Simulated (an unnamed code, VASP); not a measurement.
# Two plane-wave programs on Co

INCAR

```
PREC     = Accurate       # precision mode
ENCUT    = 520            # plane-wave cutoff, eV
EDIFF    = 1E-6           # SCF threshold, eV
ISMEAR   = 0              # smearing method
SIGMA    = 0.05           # smearing width, eV
LREAL    = F              # projectors in reciprocal space
LASPH    = T              # aspherical terms in the spheres
NELM     = 150            # most SCF steps
ALGO     = Normal         # electronic algorithm
ISIF     = 2              # what is computed and relaxed
LWAVE    = F              # write WAVECAR
LCHARG   = F              # write CHGCAR
ISPIN    = 2              # spin polarisation
MAGMOM   = 1.5 1.5 -1.5 -1.5 # initial moments
LORBIT   = 11             # projections on sites
LMAXMIX  = 4              # l up to which the mixer works
NBANDS   = 30             # bands
```

KPOINTS

```
Automatic mesh
0
Gamma
  16 16 6
```

The input POSCAR:

```
Co
1.0
    2.4294651523      0.0000000000      0.0000000000
   -1.2147325761      2.1039785395      0.0000000000
    0.0000000000      0.0000000000      7.8359489186
Co
4
Direct
    0.3333333333      0.6666666667      0.1250000000
    0.6666666667      0.3333333333      0.3750000000
    0.3333333333      0.6666666667      0.6250000000
    0.6666666667      0.3333333333      0.8750000000
```

Input for the unnamed code:

```yaml
crystal:
  lattice:
    - [2.4294651523, 0.0, 0.0]
    - [-1.2147325761, 2.1039785395, 0.0]
    - [0.0, 0.0, 7.8359489186]
  atoms:
    - { symbol: Co, position: [0.3333333333, 0.6666666667, 0.125], spin: 1.5 }
    - { symbol: Co, position: [0.6666666667, 0.3333333333, 0.375], spin: 1.5 }
    - { symbol: Co, position: [0.3333333333, 0.6666666667, 0.625], spin: -1.5 }
    - { symbol: Co, position: [0.6666666667, 0.3333333333, 0.875], spin: -1.5 }
basis:
  ecutwfc: 420
  ecutrho_ratio: 4
kpoints:
  mp_grid: { grid: [16, 16, 6] }
hamiltonian:
  xc: lda
scf:
  occupations: { method: gaussian, width: 0.05 }
  lower_state_search: "off"
output:
  forces: true
  stress: true
  eigenvalues: true
  populations: true
magnetization:
  spin_polarized: true
```

Alike in both runs: task single point; functional LDA; k mesh 16 × 16 × 6; occupations gaussian, width 0.05 eV; collinear spin.

```csv
,VASP,unnamed code
version,VASP 6.6.1,unnamed code
potentials or method,"VASP PAW LDA potentials, release 64 (Co)","scalar-relativistic, plane waves, PAW"
plane-wave cutoff (eV),520,420
valence electrons in the cell,36,68
```

The unnamed code gave:

- gap on the k mesh at the Fermi level (eV): none
- pressure (GPa): -4.4
- traceless stress, the component that is largest in VASP (GPa): -1.65
- rms of the force components (eV/Å): 0.248
- net moment per atom (μB): 0.00
- size of the moment on the site where the two differ most (μB): 1.18

Task: Estimate VASP's values.

Result: gap on the k mesh at the Fermi level (eV): none; pressure (GPa): -6.1; traceless stress, the component that is largest in VASP (GPa): -1.96; rms of the force components (eV/Å): 0.212; net moment per atom (μB): 0.00; size of the moment on the site where the two differ most (μB): 1.07.

LDA's correlation is that of Perdew and Zunger in VASP and of Perdew and Wang (1992) in the unnamed code. Site moments also hang on the region over which each program counts them. Atom by atom the forces differ by 0.036 eV/Å (rms over components). A gap of «none» marks a metal or a gap that the smearing closes. VASP's potentials hold 36 valence electrons a cell and the unnamed code's 68, so a difference there can come from the potentials and not from the codes.

How long it took:

|  | unnamed code | VASP |
| --- | --- | --- |
| wall time | 57 s | not given |
| run on | 1 thread | 1 core |
| processor | Arm Neoverse N1 | Intel Xeon 8259CL |
| launch command | `dft run input.yaml --threads 1 --pin off --max-ram 2560MiB --backend cpu --events-out ev --progress --plain --runs-dir out` | `mpirun -np 1 vasp_std > vasp.out` |

Each run was timed once on a host shared with other jobs, which can slow it. A time includes anything else that the run computed. The unnamed code was a development build.
